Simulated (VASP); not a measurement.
# AlGa3As4 (I-42m) in VASP: a series of runs

Runs on AlGa3As4. Level: PBE. Tasks: single point.

All numbers are computed with VASP 6.6.1; they aren't measurements. Logs are shortened: lines on timing, memory, paths and dates and some standing lists are left out, and cuts for length are marked.

## 1. The cell of the first run

The structure is tetragonal, space group I-42m (No. 121). Conventional cell: a = 5.670 Å, b = 5.670 Å, c = 11.341 Å, α = 90.00°, β = 90.00°, γ = 90.00°. Al (site symmetry -42m) has 4 As at 2.45 Å within 3.2 Å. Within 3.2 Å of As (site symmetry m) lie 3 Ga at 2.45 to 2.46 Å and 1 Al at 2.45 Å. Within 3.2 Å of Ga (site symmetry -4) lie 4 As at 2.46 Å. Within 3.2 Å of Ga (site symmetry -42m) lie 4 As at 2.45 Å.

## 2. Single point, PBE

INCAR reads:

```
SYSTEM = AlGa3As4
PREC     = Accurate       ! precision mode
ENCUT    = 520            ! plane-wave cutoff, eV
EDIFF    = 1E-7           ! SCF threshold, eV
ISMEAR   = -1             ! smearing method
SIGMA    = 0.02           ! smearing width, eV
LREAL    = .FALSE.        ! projectors in reciprocal space
LASPH    = .TRUE.         ! aspherical terms in the spheres
NELM     = 100            ! most SCF steps
ALGO     = Normal         ! electronic algorithm
ISIF     = 2              ! what is computed and relaxed
LWAVE    = .FALSE.        ! write WAVECAR
LCHARG   = .FALSE.        ! write CHGCAR
GGA      = PE             ! functional
NBANDS   = 41             ! bands
```

KPOINTS reads:

```
regular mesh
0
G
  6 6 6
  0 0 0
```

POSCAR reads:

```
AlGa3As4
1.0
   -2.8351983275      2.8351983275      5.6705050153
    2.8351983275     -2.8351983275      5.6705050153
    2.8351983275      2.8351983275     -5.6705050153
Al As Ga
1 4 3
Direct
    0.0000000000      0.0000000000      0.0000000000
    0.3748847073      0.3748847073      0.5000326767
    0.1251479694      0.6251152927      0.0000000000
    0.8748520306      0.8748520306      0.4999673233
    0.6251152927      0.1251479694      0.0000000000
    0.7500000000      0.2500000000      0.5000000000
    0.5000000000      0.5000000000      0.0000000000
    0.2500000000      0.7500000000      0.5000000000
```

Potentials or basis: VASP PAW PBE potentials, release 64 (Al, As, Ga_d).

On the command line:

```console
> cat potpaw_PBE.64/Al/POTCAR potpaw_PBE.64/As/POTCAR potpaw_PBE.64/Ga_d/POTCAR > POTCAR
> mpirun -np 1 vasp_std > vasp.out
```

OUTCAR:

```text
SYSTEM = AlGa3As4
   PREC = Accurate
   ENCUT = 520
   EDIFF = 1E-7
   ISMEAR = -1
   LREAL = .FALSE.
   LASPH = .TRUE.
   NELM = 100
   ISIF = 2
   GGA = PE

 ion  position               nearest neighbor table
   1  0.000  0.000  0.000-   2 2.45   3 2.45   5 2.45   4 2.45
   2  0.375  0.375  0.500-   7 2.45   1 2.45   8 2.46   6 2.46
   3  0.125  0.625  0.000-   7 2.45   1 2.45   6 2.46   8 2.46
   4  0.875  0.875  0.500-   7 2.45   1 2.45   6 2.46   8 2.46
   5  0.625  0.125  0.000-   7 2.45   1 2.45   8 2.46   6 2.46
   6  0.750  0.250  0.500-   4 2.46   3 2.46   5 2.46   2 2.46
   7  0.500  0.500  0.000-   2 2.45   3 2.45   5 2.45   4 2.45
   8  0.250  0.750  0.500-   4 2.46   5 2.46   3 2.46   2 2.46

  LATTYP: Found a body centered tetragonal cell.
 ALAT       =     5.6703966550
 C/A-ratio  =     2.0000382197

  Lattice vectors:

 A1 = (  -2.8351983275,   2.8351983275,   5.6705050153)
 A2 = (   2.8351983275,  -2.8351983275,   5.6705050153)
 A3 = (   2.8351983275,   2.8351983275,  -5.6705050153)

Analysis of symmetry for initial positions (statically):
=====================================================================
 Subroutine PRICEL returns:
 Original cell was already a primitive cell.

 Routine SETGRP: Setting up the symmetry group for a
 body centered tetragonal supercell.

 Subroutine GETGRP returns: Found  8 space group operations
 (whereof  8 operations were pure point group operations)
 out of a pool of 16 trial point group operations.

The static configuration has the point symmetry D_2d.

Analysis of symmetry for dynamics (positions and initial velocities):
=====================================================================
 Subroutine PRICEL returns:
 Original cell was already a primitive cell.

 Routine SETGRP: Setting up the symmetry group for a
 body centered tetragonal supercell.

 Subroutine GETGRP returns: Found  8 space group operations
 (whereof  8 operations were pure point group operations)
 out of a pool of 16 trial point group operations.

The dynamic configuration has the point symmetry D_2d.

 Subroutine INISYM returns: Found  8 space group operations
 (whereof  8 operations are pure point group operations),
 and found     1 'primitive' translations

----------------------------------------------------------------------------------------

                                     Primitive cell

  volume of cell :     182.3260

  direct lattice vectors                    reciprocal lattice vectors
    -2.835198328  2.835198328  5.670505015     0.000000000  0.176354506  0.088175568
     2.835198328 -2.835198328  5.670505015     0.176354506  0.000000000  0.088175568
     2.835198328  2.835198328 -5.670505015     0.176354506  0.176354506  0.000000000

  length of vectors
     6.944877698  6.944877698  6.944877698     0.197169578  0.197169578  0.249402934

  position of ions in fractional coordinates (direct lattice)
     0.000000000  0.000000000  0.000000000
     0.374884707  0.374884707  0.500032677
     0.125147969  0.625115293  0.000000000
     0.874852031  0.874852031  0.499967323
     0.625115293  0.125147969  0.000000000
     0.750000000  0.250000000  0.500000000
     0.500000000  0.500000000  0.000000000
     0.250000000  0.750000000  0.500000000

  ion indices of the primitive-cell ions
   primitive index   ion index
                 1           1
                 2           2
                 3           3
                 4           4
                 5           5
                 6           6
                 7           7
                 8           8

----------------------------------------------------------------------------------------

 KPOINTS: regular mesh

Automatic generation of k-mesh.
 Grid dimensions read from file:
 generate k-points for:    6    6    6

 Generating k-lattice:

  Cartesian coordinates                     Fractional coordinates (reciprocal lattice)
     0.000000000  0.029392418  0.014695928     0.166666667  0.000000000  0.000000000
     0.029392418  0.000000000  0.014695928     0.000000000  0.166666667  0.000000000
     0.029392418  0.029392418  0.000000000     0.000000000  0.000000000  0.166666667

  Length of vectors
     0.032861596  0.032861596  0.041567156

  Shift w.r.t. Gamma in fractional coordinates (k-lattice)
     0.000000000  0.000000000  0.000000000

 Subroutine IBZKPT returns following result:
 ===========================================

 Found     30 irreducible k-points:

 Following reciprocal coordinates:
            Coordinates               Weight
  0.000000  0.000000  0.000000      1.000000
  0.166667  0.000000  0.000000      8.000000
  0.333333 -0.000000  0.000000      8.000000
  0.500000  0.000000  0.000000      4.000000
  0.166667  0.166667  0.000000      8.000000
  0.333333  0.166667  0.000000     16.000000
[... 16 lines left out ...]
 -0.333333 -0.333333  0.166667      8.000000
 -0.166667 -0.333333  0.166667      8.000000
 [... further k-points ...]
   k-points           NKPTS =     30   k-points in BZ     NKDIM =     30   number of bands    NBANDS=     41
   number of dos      NEDOS =    301   number of ions     NIONS =      8
   total plane-waves  NPLWV = 157464
   dimension x,y,z NGX =    54 NGY =   54 NGZ =   54
   dimension x,y,z NGXF=   108 NGYF=  108 NGZF=  108
   ions per type =               1   4   3
   NGX,Y,Z   is equivalent  to a cutoff of  12.93, 12.93, 12.93 a.u.
   NGXF,Y,Z  is equivalent  to a cutoff of  25.85, 25.85, 25.85 a.u.
 SYSTEM =  AlGa3As4
   PREC   = accura    normal or accurate (medium, high low for compatibility)
   ISTART =      0    job   : 0-new  1-cont  2-samecut
   ICHARG =      2    charge: 1-file 2-atom 10-const
   ISPIN  =      1    spin polarized calculation?
   LNONCOLLINEAR =      F non collinear calculations
   LSORBIT =      F    spin-orbit coupling
   LASPH  =      T    aspherical Exc in radial PAW
   ENCUT  =  520.0 eV  38.22 Ry    6.18 a.u.  12.91 12.91 12.91*2*pi/ulx,y,z
   NELM   =    100;   NELMIN=  2; NELMDL= -5     # of ELM steps
   EDIFF  = 0.1E-06   stopping-criterion for ELM
   LREAL  =      F    real-space projection
   EDIFFG = 0.1E-05   stopping-criterion for IOM
   NSW    =      0    number of steps for IOM
   IBRION =     -1    ionic relax: 0-MD 1-quasi-New 2-CG
   NFREE  =      0    steps in history (QN), initial steepest desc. (CG)
   ISIF   =      2    stress and relaxation
   ISYM   =      2    0-nonsym 1-usesym 2-fastsym
   POTIM  = 0.5000    time-step for ionic-motion
   TEBEG  =    0.0;   TEEND  =   0.0 temperature during run
   PSTRESS=    0.0 pullay stress
   NELECT =      62.0000    total number of electrons
   NUPDOWN=      -1.0000    fix difference up-down
   EMIN   =  10.00;   EMAX   =-10.00  energy-range for DOS
   EFERMI =   0.00;   METHOD = LEGACY
   ISMEAR =    -1;   SIGMA  =   0.02  broadening in eV -4-tet -1-fermi 0-gaus
   EFERMI_NEDOS =   21; number of points for ismear=-14 and -15
   IALGO  =     38    algorithm
   IMIX   =      4    mixing-type and parameters
     AMIX     =   0.40;   BMIX     =  1.00
     AMIX_MAG =   1.60;   BMIX_MAG =  1.00
  volume/ion in A,a.u.               =      22.79       153.80
  Fermi-wavevector in a.u.,A,eV,Ry     =   1.142674  2.159342 17.765194  1.305705
  Thomas-Fermi vector in A             =   2.279372
   LORBIT       =      0    0 simple, 1 ext, 2 COOP (PROOUT), +10 PAW based schemes
   GGA     = PE    functional components
   LHFCALC =     F    Hartree Fock is set to
   AEXX    =    0.0000 exact exchange contribution
   IVDW    =     0    specifies the selected vdW correction
   LEPSILON=     F    determine dielectric tensor
   LRPA    =     F    only Hartree local field effects (RPA)
 non-spin polarized calculation
  energy-cutoff  :      520.00
  volume of cell :      182.33
 maximum number of plane-waves:      4954
 NGX is ok and might be reduce to    54
   NGX = 25   NGY = 25   NGZ = 25

 number of electron      61.9999989 magnetization

 Free energy of the ion-electron system (eV)
  ---------------------------------------------------
  ext. energy  EPLUGINS =         0.00000000
  ---------------------------------------------------
  free energy    TOTEN  =       -34.13319142 eV

  energy without entropy =      -34.13319142  energy(sigma->0) =      -34.13319142

 E-fermi :   4.2408     XC(G=0):  -9.4174

 val. band max:        3.8415146882   @ k =   0.0000   0.0000   0.0000
 cond. band min:       4.6741363751   @ k =   0.0000   0.0000   0.0000
 fundamental gap:      0.8326216869
 Fermi energy:         4.2408294146

 k-point     1 :       0.0000    0.0000    0.0000
  band No.  band energies     occupation
      1     -10.9217      2.00000
      2     -10.9130      2.00000
      3     -10.9130      2.00000
      4     -10.8351      2.00000
      5     -10.8351      2.00000
      6     -10.8301      2.00000
[... 33 lines left out ...]
     40       8.5334      0.00000
     41       8.8858      0.00000

 k-point     2 :       0.1667    0.0000    0.0000
  band No.  band energies     occupation
      1     -10.9191      2.00000
      2     -10.9130      2.00000
      3     -10.9103      2.00000
      4     -10.8412      2.00000
      5     -10.8332      2.00000
      6     -10.8302      2.00000
[... 33 lines left out ...]
     40       8.2917      0.00000
     41       9.0260      0.00000

 k-point     3 :       0.3333   -0.0000    0.0000
  band No.  band energies     occupation
      1     -10.9169      2.00000
      2     -10.9091      2.00000
      3     -10.9026      2.00000
      4     -10.8565      2.00000
      5     -10.8291      2.00000
      6     -10.8284      2.00000
[... 33 lines left out ...]
     40       9.0113      0.00000
     41       9.3056      0.00000

 k-point     4 :       0.5000    0.0000    0.0000
  band No.  band energies     occupation
      1     -10.9169      2.00000
      2     -10.9061      2.00000
      3     -10.8949      2.00000
      4     -10.8674      2.00000
      5     -10.8253      2.00000
      6     -10.8245      2.00000
[... 825 lines left out ...]
     40       8.6334      0.00000
     41       8.9454      0.00000

 k-point    23 :      -0.3333   -0.3333    0.1667
  band No.  band energies     occupation
      1     -10.9207      2.00000
      2     -10.9111      2.00000
      3     -10.9047      2.00000
      4     -10.8567      2.00000
      5     -10.8279      2.00000
      6     -10.8275      2.00000
[... 33 lines left out ...]
     40       8.9743      0.00000
     41       9.4660      0.00000

 k-point    24 :      -0.1667   -0.3333    0.1667
  band No.  band energies     occupation
      1     -10.9183      2.00000
      2     -10.9144      2.00000
      3     -10.9104      2.00000
      4     -10.8464      2.00000
      5     -10.8299      2.00000
      6     -10.8292      2.00000
[... 33 lines left out ...]
     40       8.3568      0.00000
     41       9.0135      0.00000

 [... further k-points ...]
[... 5 lines left out ...]
  --------------------------------------------------------------------------------------
  -------------------------------------------------------------------------------------
  Total        3.1015616      3.1015616      3.1020072      0.0000000      0.0000000     -0.0000000
  in kB       27.2547608     27.2547608     27.2586768      0.0000000      0.0000000     -0.0000000
  external PRESSURE =      27.2560661 kB  Pullay stress =       0.0000000 kB

 VOLUME and BASIS-vectors are now :
 -----------------------------------------------------------------------------
  energy-cutoff  :      520.00
  volume of cell :      182.33
      direct lattice vectors                 reciprocal lattice vectors
    -2.835198328  2.835198328  5.670505015     0.000000000  0.176354506  0.088175568
     2.835198328 -2.835198328  5.670505015     0.176354506  0.000000000  0.088175568
     2.835198328  2.835198328 -5.670505015     0.176354506  0.176354506  0.000000000

 POSITION                                       TOTAL-FORCE (eV/Angst)
 -----------------------------------------------------------------------------------
      0.00000      0.00000      0.00000        -0.000000      0.000000     -0.000000
      1.41769      1.41769      1.41613        -0.032677     -0.032677     -0.029628
      1.41751     -1.41751      4.25437         0.032677     -0.032677      0.029628
      1.41751      1.41751      7.08664         0.032677      0.032677     -0.029628
     -1.41751      1.41751      4.25437        -0.032677      0.032677      0.029628
      0.00000      2.83520      2.83525        -0.000000      0.000000     -0.000000
      0.00000      0.00000      5.67051        -0.000000      0.000000     -0.000000
      2.83520      0.00000      2.83525        -0.000000      0.000000     -0.000000
 -----------------------------------------------------------------------------------
    total drift:                                0.000008      0.000008      0.000001

  FREE ENERGIE OF THE ION-ELECTRON SYSTEM (eV)
  ---------------------------------------------------
  free  energy   TOTEN  =       -34.1331914231 eV

  energy  without entropy=      -34.1331914231  energy(sigma->0) =      -34.13319142
```

Run time: 11 min. Hardware: 1 thread of Intel Xeon 8259CL, shared host; peak memory 0.52 GiB.

What came out:

* Free energy: -34.1332 eV
* Pressure: 2.7 GPa
* Largest force: 0.055 eV/Å
* Band gap on the k mesh: 0.83 eV

Forces on the atoms (eV/Å):
```
Al   0.000  0.000  0.000
As  -0.033 -0.033 -0.030
As   0.033 -0.033  0.030
As   0.033  0.033 -0.030
As  -0.033  0.033  0.030
Ga   0.000  0.000  0.000
Ga   0.000  0.000  0.000
Ga   0.000  0.000  0.000
```

A k mesh can miss the band edges.

## 3. Single point, PBE

This run uses another cell than the first one, of 23.66 Å³/atom.

INCAR reads:

```
  PREC = Accurate
  ENCUT = 520
  EDIFF = 1E-6
  ISMEAR = -1
  SIGMA = 0.02
  LREAL = False
  LASPH = True
  NELM = 80
  ALGO = Normal
  ISIF = 2
  LWAVE = False
  LCHARG = False
  GGA = PE
  NBANDS = 41
```

KPOINTS reads:

```
Automatic mesh
0
Gamma
  6 6 6
```

POSCAR reads:

```
AlGa3As4
1.0
   -2.8706199474      2.8706199474      5.7413636896
    2.8706199474     -2.8706199474      5.7413636896
    2.8706199474      2.8706199474     -5.7413636896
Al As Ga
1 4 3
Direct
    0.0000000000      0.0000000000      0.0000000000
    0.3740692232      0.3740692232      0.4988406475
    0.1247714243      0.6259307768      0.0000000000
    0.8752285757      0.8752285757      0.5011593525
    0.6259307768      0.1247714243      0.0000000000
    0.7500000000      0.2500000000      0.5000000000
    0.5000000000      0.5000000000      0.0000000000
    0.2500000000      0.7500000000      0.5000000000
```

Potentials or basis: VASP PAW PBE potentials, release 64 (Al, As, Ga_d).

On the command line:

```console
> cat potpaw_PBE.64/Al/POTCAR potpaw_PBE.64/As/POTCAR potpaw_PBE.64/Ga_d/POTCAR > POTCAR
> mpirun -np 1 vasp_std > vasp.out
```

Run time: 9.2 min. Hardware: 1 thread of Intel Xeon 8259CL, shared host; peak memory 0.53 GiB.

It converged, with:

- Free energy: -34.1944 eV
- Pressure: 0.2 GPa
- Largest force: 0.003 eV/Å
- Band gap on the k mesh: 0.57 eV

Forces on the atoms (eV/Å):
```
Al   0.000  0.000  0.000
As  -0.002 -0.002 -0.002
As   0.002 -0.002  0.002
As   0.002  0.002 -0.002
As  -0.002  0.002  0.002
Ga   0.000  0.000  0.000
Ga   0.000  0.000  0.000
Ga   0.000  0.000  0.000
```

Levels at points of the mesh, in eV from the valence-band top:
```
           k point  band 27  band 28  band 29  band 30  band 31  band 32  band 33  band 34  band 35  band 36
(0.00, 0.00, 0.00)    -2.40    -2.40    -0.01     0.00     0.00     0.57     1.56     1.81     3.84     3.84
(0.50, 0.00, 0.00)    -2.13    -2.07    -2.07    -1.18    -1.10     2.94     2.97     3.34     3.52     3.52
(0.50, 0.50, 0.00)    -1.06    -1.03    -1.02    -0.97    -0.95     0.93     1.30     2.73     2.98     4.52
(0.50, 0.50, 0.50)    -2.40    -1.55    -1.55    -1.45    -1.45     1.54     1.54     1.58     1.81     2.03
```

Caveat: semilocal functionals underestimate gaps, and a narrow one can read as zero.
